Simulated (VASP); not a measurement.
# Fe (Fd-3m) in VASP: a series of runs

Fe is run at these levels: LDA; tasks: relaxation of cell and atoms, single point.

All numbers are computed with VASP 6.6.1; they aren't measurements. Logs are shortened: lines on timing, memory, paths and dates and some standing lists are left out, and cuts for length are marked.

**1. The cell of the first run**

The structure is cubic, space group Fd-3m (No. 227). Conventional cell: a = 5.029 Å, b = 5.029 Å, c = 5.029 Å, α = 90.00°, β = 90.00°, γ = 90.00°. Within 2.9 Å of Fe (site symmetry -43m) lie 4 Fe at 2.18 Å.

This isn't the form of Fe at room conditions, which is bcc.

**2. Relaxation of cell and atoms, LDA**

Input file INCAR:

```
SYSTEM = Fe
ALGO = Normal ; EDIFF = 1E-7
EDIFFG = -0.01 ; ENCUT = 600
GGA_COMPAT = .FALSE. ; IBRION = 2
ISIF = 3 ; ISMEAR = -1
LASPH = .TRUE. ; LCHARG = .FALSE.
LREAL = .FALSE. ; LWAVE = .FALSE.
NELM = 120 ; NELMIN = 4
NSW = 80 ; PREC = Accurate
SIGMA = 0.1
```

Input file KPOINTS:

```
k-points
0
G
  11 11 11
  0 0 0
```

Input file POSCAR:

```
Fe
1.0
    0.0000000000      2.5145090540      2.5145090540
    2.5145090540      0.0000000000      2.5145090540
    2.5145090540      2.5145090540      0.0000000000
Fe
2
Direct
    0.1250000000      0.1250000000      0.1250000000
    0.8750000000      0.8750000000      0.8750000000
```

Potentials or basis: VASP PAW LDA potentials, release 64 (Fe_sv).

Run with:

```bash
cat potpaw_LDA.64/Fe_sv/POTCAR > POTCAR
mpirun -np 1 vasp_std > vasp.out
```

OUTCAR:

```text
SYSTEM = Fe
   EDIFF = 1E-7
   EDIFFG = -0.01
   ENCUT = 600
   IBRION = 2
   ISIF = 3
   ISMEAR = -1
   LASPH = .TRUE.
   LREAL = .FALSE.
   NELM = 120
   NELMIN = 4
   NSW = 80
   PREC = Accurate

 ion  position               nearest neighbor table
   1  0.125  0.125  0.125-   2 2.18   2 2.18   2 2.18   2 2.18
   2  0.875  0.875  0.875-   1 2.18   1 2.18   1 2.18   1 2.18

  LATTYP: Found a face centered cubic cell.
 ALAT       =     5.0290181080

  Lattice vectors:

 A1 = (   0.0000000000,   2.5145090540,   2.5145090540)
 A2 = (   2.5145090540,   0.0000000000,   2.5145090540)
 A3 = (   2.5145090540,   2.5145090540,   0.0000000000)

Analysis of symmetry for initial positions (statically):
=====================================================================
 Subroutine PRICEL returns:
 Original cell was already a primitive cell.

 Routine SETGRP: Setting up the symmetry group for a
 face centered cubic supercell.

 Subroutine GETGRP returns: Found 48 space group operations
 (whereof 12 operations were pure point group operations)
 out of a pool of 48 trial point group operations.

The static configuration has the point symmetry D_3d.
 The point group associated with its full space group is O_h .

Analysis of symmetry for dynamics (positions and initial velocities):
=====================================================================
 Subroutine PRICEL returns:
 Original cell was already a primitive cell.

 Routine SETGRP: Setting up the symmetry group for a
 face centered cubic supercell.

 Subroutine GETGRP returns: Found 48 space group operations
 (whereof 12 operations were pure point group operations)
 out of a pool of 48 trial point group operations.

The dynamic configuration has the point symmetry D_3d.
 The point group associated with its full space group is O_h .

 Subroutine INISYM returns: Found 48 space group operations
 (whereof 12 operations are pure point group operations),
 and found     1 'primitive' translations

----------------------------------------------------------------------------------------

                                     Primitive cell

  volume of cell :      31.7973

  direct lattice vectors                    reciprocal lattice vectors
     0.000000000  2.514509054  2.514509054    -0.198845973  0.198845973  0.198845973
     2.514509054  0.000000000  2.514509054     0.198845973 -0.198845973  0.198845973
     2.514509054  2.514509054  0.000000000     0.198845973  0.198845973 -0.198845973

  length of vectors
     3.556052807  3.556052807  3.556052807     0.344411328  0.344411328  0.344411328

  position of ions in fractional coordinates (direct lattice)
     0.125000000  0.125000000  0.125000000
     0.875000000  0.875000000  0.875000000

  ion indices of the primitive-cell ions
   primitive index   ion index
                 1           1
                 2           2

----------------------------------------------------------------------------------------

 KPOINTS: k-points

Automatic generation of k-mesh.
 Grid dimensions read from file:
 generate k-points for:   11   11   11

 Generating k-lattice:

  Cartesian coordinates                     Fractional coordinates (reciprocal lattice)
    -0.018076907  0.018076907  0.018076907     0.090909091  0.000000000  0.000000000
     0.018076907 -0.018076907  0.018076907     0.000000000  0.090909091  0.000000000
     0.018076907  0.018076907 -0.018076907     0.000000000  0.000000000  0.090909091

  Length of vectors
     0.031310121  0.031310121  0.031310121

  Shift w.r.t. Gamma in fractional coordinates (k-lattice)
     0.000000000  0.000000000  0.000000000

 Subroutine IBZKPT returns following result:
 ===========================================

 Found     56 irreducible k-points:

 Following reciprocal coordinates:
            Coordinates               Weight
  0.000000  0.000000  0.000000      1.000000
  0.090909  0.000000  0.000000      8.000000
  0.181818  0.000000  0.000000      8.000000
  0.272727  0.000000  0.000000      8.000000
  0.363636  0.000000  0.000000      8.000000
  0.454545  0.000000  0.000000      8.000000
[... 16 lines left out ...]
 -0.272727  0.181818  0.000000     24.000000
 -0.181818  0.181818  0.000000     12.000000
 [... further k-points ...]
   k-points           NKPTS =     56   k-points in BZ     NKDIM =     56   number of bands    NBANDS=     20
   number of dos      NEDOS =    301   number of ions     NIONS =      2
   total plane-waves  NPLWV =  21952
   dimension x,y,z NGX =    28 NGY =   28 NGZ =   28
   dimension x,y,z NGXF=    56 NGYF=   56 NGZF=   56
   ions per type =               2
   NGX,Y,Z   is equivalent  to a cutoff of  13.09, 13.09, 13.09 a.u.
   NGXF,Y,Z  is equivalent  to a cutoff of  26.18, 26.18, 26.18 a.u.
 SYSTEM =  Fe
   PREC   = accura    normal or accurate (medium, high low for compatibility)
   ISTART =      0    job   : 0-new  1-cont  2-samecut
   ICHARG =      2    charge: 1-file 2-atom 10-const
   ISPIN  =      1    spin polarized calculation?
   LNONCOLLINEAR =      F non collinear calculations
   LSORBIT =      F    spin-orbit coupling
   LASPH  =      T    aspherical Exc in radial PAW
   ENCUT  =  600.0 eV  44.10 Ry    6.64 a.u.   7.10  7.10  7.10*2*pi/ulx,y,z
   NELM   =    120;   NELMIN=  4; NELMDL= -5     # of ELM steps
   EDIFF  = 0.1E-06   stopping-criterion for ELM
   LREAL  =      F    real-space projection
   EDIFFG = -.1E-01   stopping-criterion for IOM
   NSW    =     80    number of steps for IOM
   IBRION =      2    ionic relax: 0-MD 1-quasi-New 2-CG
   NFREE  =      1    steps in history (QN), initial steepest desc. (CG)
   ISIF   =      3    stress and relaxation
   ISYM   =      2    0-nonsym 1-usesym 2-fastsym
   POTIM  = 0.5000    time-step for ionic-motion
   TEBEG  =    0.0;   TEEND  =   0.0 temperature during run
   PSTRESS=    0.0 pullay stress
   NELECT =      32.0000    total number of electrons
   NUPDOWN=      -1.0000    fix difference up-down
   EMIN   =  10.00;   EMAX   =-10.00  energy-range for DOS
   EFERMI =   0.00;   METHOD = LEGACY
   ISMEAR =    -1;   SIGMA  =   0.10  broadening in eV -4-tet -1-fermi 0-gaus
   EFERMI_NEDOS =   21; number of points for ismear=-14 and -15
   IALGO  =     38    algorithm
   IMIX   =      4    mixing-type and parameters
     AMIX     =   0.40;   BMIX     =  1.00
     AMIX_MAG =   1.60;   BMIX_MAG =  1.00
  volume/ion in A,a.u.               =      15.90       107.29
  Fermi-wavevector in a.u.,A,eV,Ry     =   1.640571  3.100229 36.619703  2.691472
  Thomas-Fermi vector in A             =   2.731187
   LORBIT       =      0    0 simple, 1 ext, 2 COOP (PROOUT), +10 PAW based schemes
   GGA     = CA    functional components
   LHFCALC =     F    Hartree Fock is set to
   AEXX    =    0.0000 exact exchange contribution
   IVDW    =     0    specifies the selected vdW correction
   LEPSILON=     F    determine dielectric tensor
   LRPA    =     F    only Hartree local field effects (RPA)
 conjugate gradient relaxation of ions
 non-spin polarized calculation
  energy-cutoff  :      600.00
  volume of cell :       31.80
 maximum number of plane-waves:      1071
   NGX = 15   NGY = 15   NGZ = 15

--------------------------------------- Ionic step        1  -------------------------------------------

 number of electron      32.0000027 magnetization

 Free energy of the ion-electron system (eV)
  ---------------------------------------------------
  ext. energy  EPLUGINS =         0.00000000
  ---------------------------------------------------
  free energy    TOTEN  =       -15.99780647 eV

  energy without entropy =      -15.90421684  energy(sigma->0) =      -15.95101166

------------------------ aborting loop because EDIFF is reached ----------------------------------------

  FORCE on cell =-STRESS in cart. coord.  units (eV):
  Direction    XX          YY          ZZ          XY          YZ          ZX
  --------------------------------------------------------------------------------------
  -------------------------------------------------------------------------------------
  Total       -4.7215048     -4.7215048     -4.7215048      0.0000000      0.0000000      0.0000000
  in kB     -237.9038179   -237.9038179   -237.9038179      0.0000000      0.0000000      0.0000000
  external PRESSURE =    -237.9038179 kB  Pullay stress =       0.0000000 kB
[... 21 lines left out ...]
  energy  without entropy=      -15.9042168403  energy(sigma->0) =      -15.95101166

--------------------------------------- Ionic step        2  -------------------------------------------

 number of electron      32.0000027 magnetization

 E-fermi :  12.1951     XC(G=0): -13.9204

 val. band max:       12.1881909286   @ k =   0.4545   0.3636   0.0909
 cond. band min:      12.1955278311   @ k =   0.2727   0.1818   0.0000
 fundamental gap:      0.0073369025
 Fermi energy:        12.1951431687

 k-point     1 :       0.0000    0.0000    0.0000
  band No.  band energies     occupation
      1     -74.5639      2.00000
      2     -73.5434      2.00000
      3     -41.3560      2.00000
      4     -41.3560      2.00000
      5     -41.3560      2.00000
      6     -40.1317      2.00000
[... 12 lines left out ...]
     19      14.0431      0.00000
[... 513 lines left out ...]
      4     -41.4455      2.00000
      5     -41.2732      2.00000
      6     -40.2172      2.00000
[... 12 lines left out ...]
     19      14.2805      0.00000
     20      21.3961      0.00000

 [... further k-points ...]
[... 5 lines left out ...]
  --------------------------------------------------------------------------------------
  -------------------------------------------------------------------------------------
  Total        7.8046149      7.8046149      7.8046149      0.0000000      0.0000000     -0.0000000
  in kB      565.2076298    565.2076298    565.2076298      0.0000000      0.0000000     -0.0000000
  external PRESSURE =     565.2076298 kB  Pullay stress =       0.0000000 kB
[... 165 lines left out ...]
  energy  without entropy=      -16.3610745592  energy(sigma->0) =      -16.39917852

--------------------------------------- Ionic step        7  -------------------------------------------

 number of electron      32.0000018 magnetization

 Free energy of the ion-electron system (eV)
  ---------------------------------------------------
  ext. energy  EPLUGINS =         0.00000000
  ---------------------------------------------------
  free energy    TOTEN  =       -16.43742179 eV

  energy without entropy =      -16.36148293  energy(sigma->0) =      -16.39945236

 E-fermi :   9.2134     XC(G=0): -12.7897

 val. band max:        9.2119939759   @ k =   0.4545   0.0909   0.0000
 cond. band min:       9.2194165518   @ k =   0.4545   0.3636   0.0909
 fundamental gap:      0.0074225758
 Fermi energy:         9.2134396975

 k-point     1 :       0.0000    0.0000    0.0000
  band No.  band energies     occupation
      1     -77.0758      2.00000
      2     -76.5331      2.00000
      3     -43.8232      2.00000
      4     -43.8232      2.00000
      5     -43.8232      2.00000
      6     -43.0706      2.00000
[... 12 lines left out ...]
     19      10.6194      0.00000
[... 513 lines left out ...]
      4     -43.8741      2.00000
      5     -43.7688      2.00000
      6     -43.1304      2.00000
[... 12 lines left out ...]
     19      10.7983      0.00000
     20      17.0353      0.00000

 [... further k-points ...]
[... 5 lines left out ...]
  --------------------------------------------------------------------------------------
  -------------------------------------------------------------------------------------
  Total        0.0061728      0.0061728      0.0061728      0.0000000      0.0000000     -0.0000000
  in kB        0.3698025      0.3698025      0.3698025      0.0000000      0.0000000     -0.0000000
  external PRESSURE =       0.3698025 kB  Pullay stress =       0.0000000 kB
[... 17 lines left out ...]
  FREE ENERGIE OF THE ION-ELECTRON SYSTEM (eV)
  ---------------------------------------------------
  free  energy   TOTEN  =       -16.4374217887 eV

  energy  without entropy=      -16.3614829336  energy(sigma->0) =      -16.39945236

 reached required accuracy - stopping structural energy minimisation
```

Run time: 1.9 min. Hardware: 1 thread of AMD EPYC 9R45 (Zen 5), shared host; peak memory 0.13 GiB.

Results:

```
Free energy                           : -16.4374 eV
Relaxed volume                        : 13.37 Å³/atom
Relaxed cell                          : a = 3.357 Å, b = 3.357 Å, c = 3.357 Å, α = 60.00°, β = 60.00°, γ = 60.00°
Space group after relaxing (to 0.1 Å) : Fd-3m (No. 227)
Energy gained by relaxing             : 219.8 meV/atom
Ionic steps                           : 7
Pressure after relaxing               : 0.0 GPa
Band gap on the k mesh                : zero (bands 16 and 17 overlap by 0.74 eV)
```

Step by step:
```
step  energy change (eV)  largest force (eV/Å)  pressure (GPa)  volume (Å³)
   1              0.0000                0.0000          -23.79        31.80
   2              0.2531                0.0000           56.52        22.12
   3             -0.4388                0.0000           -1.43        26.93
   4             -0.4396                0.0000           -0.23        26.78
   5             -0.4395                0.0000            0.47        26.69
   6             -0.4395                0.0000           -0.56        26.82
   7             -0.4396                0.0000            0.04        26.74
```

Final structure:
```cif
data_structure
_symmetry_space_group_name_H-M 'P 1'
_symmetry_Int_Tables_number 1
_cell_length_a 3.3567
_cell_length_b 3.3567
_cell_length_c 3.3567
_cell_angle_alpha 60.000
_cell_angle_beta 60.000
_cell_angle_gamma 60.000
_cell_volume 26.74
loop_
_atom_site_label
_atom_site_type_symbol
_atom_site_fract_x
_atom_site_fract_y
_atom_site_fract_z
_atom_site_occupancy
Fe1 Fe 0.12500 0.12500 0.12500 1
Fe2 Fe 0.87500 0.87500 0.87500 1
```

Caveat: the volume moved by over 15 % at a fixed basis, so the end points are rough; the run has no spin polarisation.

**3. Single point, LDA, collinear spin, antiferromagnetic start**

This run uses another cell than the first one, of 13.43 Å³/atom.

Input file INCAR:

```
PREC     = Accurate       # precision mode
ENCUT    = 520            # plane-wave cutoff, eV
EDIFF    = 1E-6           # SCF threshold, eV
ISMEAR   = -1             # smearing method
SIGMA    = 0.05           # smearing width, eV
LREAL    = F              # projectors in reciprocal space
LASPH    = T              # aspherical terms in the spheres
NELM     = 150            # most SCF steps
ALGO     = Normal         # electronic algorithm
ISIF     = 2              # what is computed and relaxed
LWAVE    = F              # write WAVECAR
LCHARG   = F              # write CHGCAR
ISPIN    = 2              # spin polarisation
MAGMOM   = 2.5 -2.5       # initial moments
LORBIT   = 11             # projections on sites
LMAXMIX  = 4              # l up to which the mixer works
NBANDS   = 19             # bands
```

Input file KPOINTS:

```
Automatic mesh
0
Gamma
  11 11 11
```

Input file POSCAR:

```
Fe
1.0
    0.0000000000      2.3772071574      2.3772071574
    2.3772071574      0.0000000000      2.3772071574
    2.3772071574      2.3772071574      0.0000000000
Fe
2
Direct
    0.1250000000      0.1250000000      0.1250000000
    0.8750000000      0.8750000000      0.8750000000
```

Potentials or basis: VASP PAW LDA potentials, release 64 (Fe).

Run with:

```bash
cat potpaw_LDA.64/Fe/POTCAR > POTCAR
mpirun -np 1 vasp_std > vasp.out
```

Run time: 28 s. Hardware: 1 thread of Intel Xeon 6975P-C (Granite Rapids), shared host; peak memory 0.17 GiB.

Results (log left out):

```yaml
Free_energy: -16.2888 eV
Pressure: -2.2 GPa
Band_gap_on_the_k_mesh: zero (filled and empty bands overlap)
Net_moment: 0.00 μB per cell
Valence_electrons_inside_the_program's_atomic_spheres: Fe 7.64
```

Levels at points of the mesh, in eV from the Fermi level:
Spin up:
| k point | band 4 | band 5 | band 6 | band 7 | band 8 | band 9 | band 10 | band 11 | band 12 | band 13 |
| --- | --- | --- | --- | --- | --- | --- | --- | --- | --- | --- |
| (0.00, 0.00, 0.00) | -2.65 | -2.65 | -2.65 | -0.44 | -0.44 | -0.44 | 1.39 | 1.39 | 15.07 | 15.07 |
Spin down:
| k point | band 4 | band 5 | band 6 | band 7 | band 8 | band 9 | band 10 | band 11 | band 12 | band 13 |
| --- | --- | --- | --- | --- | --- | --- | --- | --- | --- | --- |
| (0.00, 0.00, 0.00) | -2.65 | -2.65 | -2.65 | -0.44 | -0.44 | -0.44 | 1.39 | 1.39 | 15.07 | 15.07 |

**4. Single point, LDA, collinear spin, antiferromagnetic start (11.82 Å³/atom)**

This run uses another cell than the first one, of 11.82 Å³/atom.

Input file INCAR:

```
ALGO = Normal
EDIFF = 1E-7
ENCUT = 520
ISIF = 2
ISMEAR = -1
ISPIN = 2
LASPH = T
LCHARG = F
LMAXMIX = 4
LORBIT = 11
LREAL = F
LWAVE = F
MAGMOM = 2.5 -2.5
NBANDS = 19
NELM = 150
PREC = Accurate
SIGMA = 0.05
```

Input file KPOINTS:

```
k-points
0
Gamma
  13 13 13
```

Input file POSCAR:

```
Fe
1.0
    0.0000000000      2.2780395157      2.2780395157
    2.2780395157      0.0000000000      2.2780395157
    2.2780395157      2.2780395157      0.0000000000
Fe
2
Direct
    0.1250000000      0.1250000000      0.1250000000
    0.8750000000      0.8750000000      0.8750000000
```

Run with:

```bash
cat potpaw_LDA.64/Fe/POTCAR > POTCAR
mpirun -np 1 vasp_std > vasp.out
```

Wall time 24 s (1 thread of Intel Xeon 6975P-C (Granite Rapids), shared host); peak memory 0.17 GiB.

It converged, with:

- Free energy: -16.0679 eV
- Pressure: 27.3 GPa
- Band gap on the k mesh: zero (filled and empty bands overlap)
- Net moment: 0.00 μB per cell
- Valence electrons inside the program's atomic spheres: Fe 7.94

Levels at points of the mesh, in eV from the Fermi level:
Spin up:
| k point | band 4 | band 5 | band 6 | band 7 | band 8 | band 9 | band 10 | band 11 | band 12 | band 13 |
| --- | --- | --- | --- | --- | --- | --- | --- | --- | --- | --- |
| (0.00, 0.00, 0.00) | -3.04 | -3.04 | -3.04 | -0.51 | -0.51 | -0.51 | 1.68 | 1.68 | 16.34 | 16.34 |
Spin down:
```csv
k point,band 5,band 6,band 7,band 8,band 9,band 10,band 11,band 12
"(0.00, 0.00, 0.00)",-3.04,-3.04,-0.51,-0.51,-0.51,1.68,1.68,16.34
```

Caveat: atoms lie so close that the PAW spheres overlap strongly, which falsifies energies and pressures; the cell stands under pressure.

[end of part 1 of 2]
